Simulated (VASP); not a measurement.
# Ga2S3 (P6_1) in VASP: relaxation of cell and atoms with LDA

Aim: the relaxation of cell and atoms of Ga2S3 with LDA.

Everything below comes from runs of VASP 6.6.1. Logs are shortened: lines on timing, memory, paths and dates and some standing lists are left out, and cuts for length are marked.

**1. The cell of the first run**

It takes space group P6_1 (No. 169, hexagonal). The conventional cell has a = 6.412 Å, b = 6.412 Å, c = 18.050 Å, α = 90.00°, β = 90.00°, γ = 120.00°. Within 2.9 Å of Ga (site symmetry 1) lie 4 S at 2.16 to 2.31 Å. Within 2.9 Å of Ga (site symmetry 1) lie 4 S at 2.17 to 2.32 Å. Within 3.0 Å of S (site symmetry 1) lie 3 Ga at 2.29 to 2.31 Å. S (site symmetry 1) has 3 Ga at 2.28 to 2.32 Å within 3.0 Å. S (site symmetry 1) has 2 Ga at 2.16 to 2.17 Å within 2.9 Å.

**2. Relaxation of cell and atoms, LDA**

The input, INCAR:

```
PREC = Accurate
ENCUT = 600
EDIFF = 1E-6
ISMEAR = 0
SIGMA = 0.03
LREAL = Auto
LASPH = True
NELM = 80
ALGO = Normal
ISIF = 3
LWAVE = False
LCHARG = False
IBRION = 2
NSW = 90
EDIFFG = -0.01
KPAR = 8
```

The input, KPOINTS:

```
Automatic mesh
0
Gamma
  6 6 2
```

The input, POSCAR:

```
Ga2S3
1.0
    6.4120000000      0.0000000000      0.0000000000
   -3.2060000000      5.5529548900      0.0000000000
    0.0000000000      0.0000000000     18.0500000000
Ga S
12 18
Direct
    0.3449000000      0.3571000000      0.2161500000
    0.9878000000      0.3449000000      0.3828166700
    0.6429000000      0.9878000000      0.5494833300
    0.6551000000      0.6429000000      0.7161500000
    0.0122000000      0.6551000000      0.8828166700
    0.3571000000      0.0122000000      0.0494833300
    0.6771000000      0.6666000000      0.3782700000
    0.0105000000      0.6771000000      0.5449366700
    0.3334000000      0.0105000000      0.7116033300
    0.3229000000      0.3334000000      0.8782700000
    0.9895000000      0.3229000000      0.0449366700
    0.6666000000      0.9895000000      0.2116033300
    0.3232000000      0.3350000000      0.3439300000
    0.9882000000      0.3232000000      0.5105966700
    0.6650000000      0.9882000000      0.6772633300
    0.6768000000      0.6650000000      0.8439300000
    0.0118000000      0.6768000000      0.0105966700
    0.3350000000      0.0118000000      0.1772633300
    0.0002000000      0.3353000000      0.1736300000
    0.6649000000      0.0002000000      0.3402966700
    0.6647000000      0.6649000000      0.5069633300
    0.9998000000      0.6647000000      0.6736300000
    0.3351000000      0.9998000000      0.8402966700
    0.3353000000      0.3351000000      0.0069633300
    0.6625000000      0.6682000000      0.1724600000
    0.9943000000      0.6625000000      0.3391266700
    0.3318000000      0.9943000000      0.5057933300
    0.3375000000      0.3318000000      0.6724600000
    0.0057000000      0.3375000000      0.8391266700
    0.6682000000      0.0057000000      0.0057933300
```

Potentials or basis: VASP PAW LDA potentials, release 64 (Ga_d, S).

The run is started by

```console
cat potpaw_LDA.64/Ga_d/POTCAR potpaw_LDA.64/S/POTCAR > POTCAR
mpirun -np 8 vasp_std > vasp.out
```

OUTCAR:

```text
PREC = Accurate
   ENCUT = 600
   EDIFF = 1E-6
   ISMEAR = 0
   LREAL = Auto
   LASPH = True
   NELM = 80
   ISIF = 3
   IBRION = 2
   NSW = 90
   EDIFFG = -0.01

 ion  position               nearest neighbor table
   1  0.345  0.357  0.216-  25 2.16  19 2.28  18 2.29  13 2.31
   2  0.988  0.345  0.383-  26 2.16  20 2.28  13 2.29  14 2.31
   3  0.643  0.988  0.549-  27 2.16  21 2.28  14 2.29  15 2.31
   4  0.655  0.643  0.716-  28 2.16  22 2.28  15 2.29  16 2.31
   5  0.012  0.655  0.883-  29 2.16  23 2.28  16 2.29  17 2.31
   6  0.357  0.012  0.049-  30 2.16  24 2.28  17 2.29  18 2.31
   7  0.677  0.667  0.378-  26 2.17  20 2.28  13 2.29  21 2.32
   8  0.011  0.677  0.545-  27 2.17  21 2.28  14 2.29  22 2.32
   9  0.333  0.011  0.712-  28 2.17  22 2.28  15 2.29  23 2.32
  10  0.323  0.333  0.878-  29 2.17  23 2.28  16 2.29  24 2.32
  11  0.989  0.323  0.045-  30 2.17  24 2.28  17 2.29  19 2.32
  12  0.667  0.989  0.212-  25 2.17  19 2.28  18 2.29  20 2.32
  13  0.323  0.335  0.344-   7 2.29   2 2.29   1 2.31
  14  0.988  0.323  0.511-   8 2.29   3 2.29   2 2.31
  15  0.665  0.988  0.677-   9 2.29   4 2.29   3 2.31
  16  0.677  0.665  0.844-  10 2.29   5 2.29   4 2.31
  17  0.012  0.677  0.011-  11 2.29   6 2.29   5 2.31
  18  0.335  0.012  0.177-  12 2.29   1 2.29   6 2.31
  19  0.000  0.335  0.174-   1 2.28  12 2.28  11 2.32
  20  0.665  0.000  0.340-   2 2.28   7 2.28  12 2.32
  21  0.665  0.665  0.507-   3 2.28   8 2.28   7 2.32
  22  1.000  0.665  0.674-   4 2.28   9 2.28   8 2.32
  23  0.335  1.000  0.840-   5 2.28  10 2.28   9 2.32
  24  0.335  0.335  0.007-   6 2.28  11 2.28  10 2.32
  25  0.663  0.668  0.172-   1 2.16  12 2.17
  26  0.994  0.663  0.339-   2 2.16   7 2.17
  27  0.332  0.994  0.506-   3 2.16   8 2.17
  28  0.337  0.332  0.672-   4 2.16   9 2.17
  29  0.006  0.337  0.839-   5 2.16  10 2.17
  30  0.668  0.006  0.006-   6 2.16  11 2.17

  LATTYP: Found a hexagonal cell.
 ALAT       =     6.4120000000
 C/A-ratio  =     2.8150343107

  Lattice vectors:

 A1 = (   6.4120000000,   0.0000000000,   0.0000000000)
 A2 = (  -3.2060000000,   5.5529548900,   0.0000000000)
 A3 = (   0.0000000000,   0.0000000000,  18.0500000000)

Analysis of symmetry for initial positions (statically):
=====================================================================
 Subroutine PRICEL returns:
 Original cell was already a primitive cell.

 Routine SETGRP: Setting up the symmetry group for a
 hexagonal supercell.

 Subroutine GETGRP returns: Found  6 space group operations
 (whereof  1 operations were pure point group operations)
 out of a pool of 24 trial point group operations.

The static configuration has the point symmetry C_1 .
 The point group associated with its full space group is C_6 .

Analysis of symmetry for dynamics (positions and initial velocities):
=====================================================================
 Subroutine PRICEL returns:
 Original cell was already a primitive cell.

 Routine SETGRP: Setting up the symmetry group for a
 hexagonal supercell.

 Subroutine GETGRP returns: Found  6 space group operations
 (whereof  1 operations were pure point group operations)
 out of a pool of 24 trial point group operations.

The dynamic configuration has the point symmetry C_1 .
 The point group associated with its full space group is C_6 .

 Subroutine INISYM returns: Found  6 space group operations
 (whereof  1 operations are pure point group operations),
 and found     1 'primitive' translations

----------------------------------------------------------------------------------------

                                     Primitive cell

  volume of cell :     642.6801

  direct lattice vectors                    reciprocal lattice vectors
     6.412000000  0.000000000  0.000000000     0.155957580  0.090042151  0.000000000
    -3.206000000  5.552954890  0.000000000     0.000000000  0.180084301  0.000000000
     0.000000000  0.000000000 18.050000000     0.000000000  0.000000000  0.055401662

  length of vectors
     6.412000000  6.412000001 18.050000000     0.180084301  0.180084301  0.055401662

  position of ions in fractional coordinates (direct lattice)
     0.344900000  0.357100000  0.216150000
     0.987800000  0.344900000  0.382816670
     0.642900000  0.987800000  0.549483330
     0.655100000  0.642900000  0.716150000
     0.012200000  0.655100000  0.882816670
[... 90 lines left out ...]
  0.500000  0.000000  0.000000      3.000000
  0.166667  0.166667  0.000000      6.000000
  0.333333  0.166667  0.000000      6.000000
[... 8 lines left out ...]
 -0.333333  0.500000  0.500000      6.000000
  0.333333  0.333333  0.500000      2.000000
   k-points           NKPTS =     16   k-points in BZ     NKDIM =     16   number of bands    NBANDS=    158
   number of dos      NEDOS =    301   number of ions     NIONS =     30
   total plane-waves  NPLWV = 419904
   dimension x,y,z NGX =    54 NGY =   54 NGZ =  144
   dimension x,y,z NGXF=   108 NGYF=  108 NGZF=  288
   ions per type =              12  18
   NGX,Y,Z   is equivalent  to a cutoff of  14.00, 14.00, 13.26 a.u.
   NGXF,Y,Z  is equivalent  to a cutoff of  28.00, 28.00, 26.53 a.u.
 SYSTEM =  unknown system
   PREC   = accura    normal or accurate (medium, high low for compatibility)
   ISTART =      0    job   : 0-new  1-cont  2-samecut
   ICHARG =      2    charge: 1-file 2-atom 10-const
   ISPIN  =      1    spin polarized calculation?
   LNONCOLLINEAR =      F non collinear calculations
   LSORBIT =      F    spin-orbit coupling
   LASPH  =      T    aspherical Exc in radial PAW
   ENCUT  =  600.0 eV  44.10 Ry    6.64 a.u.  12.81 12.81 36.05*2*pi/ulx,y,z
   NELM   =     80;   NELMIN=  2; NELMDL= -5     # of ELM steps
   EDIFF  = 0.1E-05   stopping-criterion for ELM
   LREAL  =      T    real-space projection
   EDIFFG = -.1E-01   stopping-criterion for IOM
   NSW    =     90    number of steps for IOM
   IBRION =      2    ionic relax: 0-MD 1-quasi-New 2-CG
   NFREE  =      1    steps in history (QN), initial steepest desc. (CG)
   ISIF   =      3    stress and relaxation
   ISYM   =      2    0-nonsym 1-usesym 2-fastsym
   POTIM  = 0.5000    time-step for ionic-motion
   TEBEG  =    0.0;   TEEND  =   0.0 temperature during run
   PSTRESS=    0.0 pullay stress
   NELECT =     264.0000    total number of electrons
   NUPDOWN=      -1.0000    fix difference up-down
   EMIN   =  10.00;   EMAX   =-10.00  energy-range for DOS
   EFERMI =   0.00;   METHOD = LEGACY
   ISMEAR =     0;   SIGMA  =   0.03  broadening in eV -4-tet -1-fermi 0-gaus
   EFERMI_NEDOS =   21; number of points for ismear=-14 and -15
   IALGO  =     38    algorithm
   IMIX   =      4    mixing-type and parameters
     AMIX     =   0.40;   BMIX     =  1.00
     AMIX_MAG =   1.60;   BMIX_MAG =  1.00
  volume/ion in A,a.u.               =      21.42       144.57
  Fermi-wavevector in a.u.,A,eV,Ry     =   1.216964  2.299729 20.150258  1.481002
  Thomas-Fermi vector in A             =   2.352301
   LORBIT       =      0    0 simple, 1 ext, 2 COOP (PROOUT), +10 PAW based schemes
   GGA     = CA    functional components
   LHFCALC =     F    Hartree Fock is set to
   AEXX    =    0.0000 exact exchange contribution
   IVDW    =     0    specifies the selected vdW correction
   LEPSILON=     F    determine dielectric tensor
   LRPA    =     F    only Hartree local field effects (RPA)
 conjugate gradient relaxation of ions
 non-spin polarized calculation
 Gauss-broadening in eV      SIGMA  =   0.03
  energy-cutoff  :      600.00
  volume of cell :      642.68
 maximum number of plane-waves:     21492
 NGX is ok and might be reduce to    54
   NGX = 25   NGY = 25   NGZ = 73

--------------------------------------- Ionic step        1  -------------------------------------------

 number of electron     264.0000009 magnetization

 Free energy of the ion-electron system (eV)
  ---------------------------------------------------
  ext. energy  EPLUGINS =         0.00000000
  ---------------------------------------------------
  free energy    TOTEN  =      -147.39382626 eV

  energy without entropy =     -147.39382626  energy(sigma->0) =     -147.39382626

------------------------ aborting loop because EDIFF is reached ----------------------------------------

  FORCE on cell =-STRESS in cart. coord.  units (eV):
  Direction    XX          YY          ZZ          XY          YZ          ZX
  --------------------------------------------------------------------------------------
  -------------------------------------------------------------------------------------
  Total        3.2616656      3.2616656     -3.7550710      0.0000001     -0.0000000     -0.0000000
  in kB        8.1312094      8.1312094     -9.3612507      0.0000002     -0.0000000     -0.0000000
  external PRESSURE =       2.3003894 kB  Pullay stress =       0.0000000 kB
[... 173 lines left out ...]
  FREE ENERGIE OF THE ION-ELECTRON SYSTEM (eV)
  ---------------------------------------------------
  free  energy   TOTEN  =      -147.4999079251 eV

  energy  without entropy=     -147.4999079251  energy(sigma->0) =     -147.49990793

 E-fermi :   3.6445     XC(G=0):  -9.8702

 val. band max:        3.5152782831   @ k =   0.0000   0.0000   0.0000
 cond. band min:       5.2679771915   @ k =   0.0000   0.0000   0.0000
 fundamental gap:      1.7526989084
 Fermi energy:         3.6444536047

 k-point     1 :       0.0000    0.0000    0.0000
  band No.  band energies     occupation
      1     -11.7266      2.00000
      2     -11.7127      2.00000
      3     -11.7127      2.00000
      4     -11.7061      2.00000
      5     -11.7061      2.00000
      6     -11.7009      2.00000
[... 2341 lines left out ...]
    143       6.3329      0.00000
    144       6.3329      0.00000
 [bands above 144 left out]

[... ionic steps 4 to 31 ...]

--------------------------------------- Ionic step       32  -------------------------------------------

 number of electron     264.0000009 magnetization

------------------------ aborting loop because EDIFF is reached ----------------------------------------
[... 123 lines left out ...]
--------------------------------------- Ionic step       34  -------------------------------------------

 number of electron     264.0000009 magnetization

 Free energy of the ion-electron system (eV)
  ---------------------------------------------------
  ext. energy  EPLUGINS =         0.00000000
  ---------------------------------------------------
  free energy    TOTEN  =      -147.78422899 eV

  energy without entropy =     -147.78422899  energy(sigma->0) =     -147.78422899

 E-fermi :   4.0726     XC(G=0): -10.0825

 val. band max:        3.9400715093   @ k =   0.0000   0.0000   0.0000
 cond. band min:       5.7241822731   @ k =   0.0000   0.0000   0.0000
 fundamental gap:      1.7841107638
 Fermi energy:         4.0725504469

 k-point     1 :       0.0000    0.0000    0.0000
  band No.  band energies     occupation
      1     -11.3252      2.00000
      2     -11.3055      2.00000
      3     -11.3055      2.00000
      4     -11.2997      2.00000
      5     -11.2997      2.00000
      6     -11.2941      2.00000
[... 2341 lines left out ...]
    143       6.6523      0.00000
    144       6.6523      0.00000
 [bands above 144 left out]

------------------------ aborting loop because EDIFF is reached ----------------------------------------

  FORCE on cell =-STRESS in cart. coord.  units (eV):
  Direction    XX          YY          ZZ          XY          YZ          ZX
  --------------------------------------------------------------------------------------
  -------------------------------------------------------------------------------------
  Total        0.1653315      0.1653315      0.0291642      0.0000001     -0.0000000      0.0000000
  in kB        0.4324787      0.4324787      0.0762885      0.0000002     -0.0000000      0.0000000
  external PRESSURE =       0.3137486 kB  Pullay stress =       0.0000000 kB

 VOLUME and BASIS-vectors are no
```

Run time: 2 h. Hardware: 8 MPI ranks of AMD EPYC 9R45 (Zen 5), shared host; peak memory 1.5 GiB.

Results:

```yaml
Free_energy: -147.7842 eV
Relaxed_volume: 20.42 Å³/atom
Relaxed_cell: a = 6.299 Å, b = 6.299 Å, c = 17.827 Å, α = 90.00°, β = 90.00°, γ = 120.00°
Space_group_after_relaxing_to_0.1_Å: P6_1 (No. 169)
Energy_gained_by_relaxing: 13.0 meV/atom
Ionic_steps: 34
Pressure_after_relaxing: 0.0 GPa
Largest_force_after_relaxing: 0.009 eV/Å
Band_gap_on_the_k_mesh: 1.78 eV
```

Forces on the atoms (eV/Å):
```
Ga  -0.009  0.000  0.002
Ga  -0.004 -0.007  0.002
Ga   0.004 -0.008  0.002
Ga   0.009  0.000  0.002
Ga   0.004  0.007  0.002
Ga  -0.004  0.008  0.002
Ga   0.001 -0.001 -0.002
Ga   0.001  0.000 -0.002
Ga   0.000  0.001 -0.002
Ga  -0.001  0.001 -0.002
Ga  -0.001  0.000 -0.002
Ga   0.000 -0.001 -0.002
S   -0.003 -0.005 -0.001
S    0.003 -0.006 -0.001
S    0.006  0.000 -0.001
S    0.003  0.005 -0.001
S   -0.003  0.006 -0.001
S   -0.006  0.000 -0.001
S    0.000  0.008  0.001
S   -0.007  0.004  0.001
S   -0.006 -0.004  0.001
S    0.000 -0.008  0.001
S    0.007 -0.004  0.001
S    0.006  0.004  0.001
S    0.001  0.005  0.000
S   -0.004  0.003  0.000
S   -0.005 -0.002  0.000
S   -0.001 -0.005  0.000
S    0.004 -0.003  0.000
S    0.005  0.002  0.000
```

The path:
```tsv
step	energy change (eV)	largest force (eV/Å)	pressure (GPa)	volume (Å³)
1	0.0000	0.5807	0.23	642.68
2	-0.1038	0.2509	-0.96	645.52
3	-0.1061	0.2480	-0.85	645.15
4	-0.1963	0.2777	-0.34	636.05
5	-0.2637	0.3405	0.94	617.10
6	-0.3146	0.2407	0.64	615.60
7	-0.3437	0.1572	0.21	613.31
8	-0.3559	0.1208	0.07	614.55
9	-0.3666	0.0853	-0.25	617.21
10	-0.3734	0.0804	-0.04	615.98
11	-0.3750	0.0940	0.14	614.99
12	-0.3802	0.0564	0.05	615.40
13	-0.3823	0.0499	-0.02	615.73
14	-0.3808	0.0943	-0.15	616.39
15	-0.3827	0.0552	-0.05	615.91
16	-0.3849	0.0432	-0.04	615.43
17	-0.3860	0.0449	-0.03	614.91
18	-0.3879	0.0303	-0.02	614.17
19	-0.3886	0.0473	0.03	612.84
20	-0.3887	0.0320	0.02	613.20
21	-0.3893	0.0205	0.00	612.89
22	-0.3894	0.0203	-0.02	612.95
23	-0.3897	0.0114	0.02	612.58
24	-0.3897	0.0133	0.07	612.38
25	-0.3899	0.0141	0.02	612.53
26	-0.3900	0.0167	-0.02	612.65
27	-0.3900	0.0226	-0.04	612.87
28	-0.3900	0.0193	0.00	612.72
29	-0.3902	0.0117	-0.02	612.73
30	-0.3902	0.0126	-0.02	612.75
31	-0.3903	0.0113	0.03	612.59
32	-0.3903	0.0118	0.02	612.54
33	-0.3903	0.0131	0.04	612.45
34	-0.3904	0.0089	0.03	612.49
```

Final structure:
```yaml
crystal:
  lattice:
    - [6.29863, 0.00000, 0.00000]
    - [-3.14932, 5.45478, 0.00000]
    - [0.00000, 0.00000, 17.82700]
  atoms:
    - { symbol: Ga, position: [0.34652, 0.35843, 0.21573] }
    - { symbol: Ga, position: [0.98809, 0.34652, 0.38240] }
    - { symbol: Ga, position: [0.64157, 0.98809, 0.54906] }
    - { symbol: Ga, position: [0.65348, 0.64157, 0.71573] }
    - { symbol: Ga, position: [0.01191, 0.65348, 0.88240] }
    - { symbol: Ga, position: [0.35843, 0.01191, 0.04906] }
    - { symbol: Ga, position: [0.67662, 0.66844, 0.38029] }
    - { symbol: Ga, position: [0.00818, 0.67662, 0.54695] }
    - { symbol: Ga, position: [0.33156, 0.00818, 0.71362] }
    - { symbol: Ga, position: [0.32338, 0.33156, 0.88029] }
    - { symbol: Ga, position: [0.99182, 0.32338, 0.04695] }
    - { symbol: Ga, position: [0.66844, 0.99182, 0.21362] }
    - { symbol: S, position: [0.32252, 0.31891, 0.34395] }
    - { symbol: S, position: [0.00362, 0.32252, 0.51061] }
    - { symbol: S, position: [0.68109, 0.00362, 0.67728] }
    - { symbol: S, position: [0.67748, 0.68109, 0.84395] }
    - { symbol: S, position: [0.99638, 0.67748, 0.01061] }
    - { symbol: S, position: [0.31891, 0.99638, 0.17728] }
    - { symbol: S, position: [0.99789, 0.35522, 0.17607] }
    - { symbol: S, position: [0.64268, 0.99789, 0.34274] }
    - { symbol: S, position: [0.64478, 0.64268, 0.50940] }
    - { symbol: S, position: [0.00211, 0.64478, 0.67607] }
    - { symbol: S, position: [0.35732, 0.00211, 0.84274] }
    - { symbol: S, position: [0.35522, 0.35732, 0.00940] }
    - { symbol: S, position: [0.67442, 0.67127, 0.16840] }
    - { symbol: S, position: [0.00315, 0.67442, 0.33507] }
    - { symbol: S, position: [0.32873, 0.00315, 0.50174] }
    - { symbol: S, position: [0.32558, 0.32873, 0.66840] }
    - { symbol: S, position: [0.99685, 0.32558, 0.83507] }
    - { symbol: S, position: [0.67127, 0.99685, 0.00174] }
```

Levels at points of the mesh, in eV from the valence-band top:
| k point | band 128 | band 129 | band 130 | band 131 | band 132 | band 133 | band 134 | band 135 | band 136 | band 137 |
| --- | --- | --- | --- | --- | --- | --- | --- | --- | --- | --- |
| (0.00, 0.00, 0.00) | -0.64 | -0.64 | -0.39 | -0.39 | 0.00 | 1.78 | 2.15 | 2.48 | 2.48 | 2.85 |
| (0.50, 0.00, 0.00) | -1.13 | -0.99 | -0.64 | -0.40 | -0.23 | 2.12 | 2.19 | 2.29 | 2.49 | 2.55 |
| (0.00, 0.00, 0.50) | -0.71 | -0.51 | -0.51 | -0.23 | -0.23 | 2.22 | 2.22 | 2.25 | 2.25 | 2.83 |
| (0.50, 0.00, 0.50) | -1.25 | -0.83 | -0.83 | -0.28 | -0.28 | 2.33 | 2.33 | 2.39 | 2.39 | 2.58 |

A k mesh can miss the band edges.
